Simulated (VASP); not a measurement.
RbCl:

```
CELL_PARAMETERS angstrom
0.00000 3.33821 3.33821
3.33821 0.00000 3.33821
3.33821 3.33821 0.00000
ATOMIC_POSITIONS crystal
Rb 0.00000 0.00000 0.00000
Cl 0.50000 0.50000 0.50000
```

This cell differs from its parent crystal: volume scaled by 1.06.

Base run:

```yaml
Program: VASP 6.6.1
Functional: PBEsol
Dispersion: D3(BJ)
Potentials_or_basis: VASP PAW PBE potentials, release 64 (Rb_sv, Cl)
Cutoff: 500 eV
k_mesh: 7 × 7 × 7
Occupations: fermi-dirac, width 0.05 eV
Spin: no spin polarisation
```

Its results: band gap on the k mesh 4.72 eV, direct; pressure -1.7 GPa.

Problem. The run is repeated on the same cell with these changes: dispersion from D3(BJ) to none. What comes out?

Solution. Band gap on the k mesh 4.72 eV, direct; pressure -0.9 GPa.

Dispersion adds attraction, which lowers the pressure at fixed volume and, as a term added to the energy, leaves the levels alone.

Caveats: the PAW data sets were made with another functional, which shifts forces and pressure a little.

A k mesh can miss the band edges.

Wall-clock times with 2 atoms in the input: PBEsol single point, 14 s on one MPI rank of AMD EPYC 9R45 (Zen 5); PBEsol+D3(BJ) single point, 49 s on one MPI rank of AMD EPYC 7R13. Launch command: `mpirun -np 1 vasp_std > vasp.out`. This isn't a like-for-like benchmark. The hosts were shared with other jobs, which can slow a run.
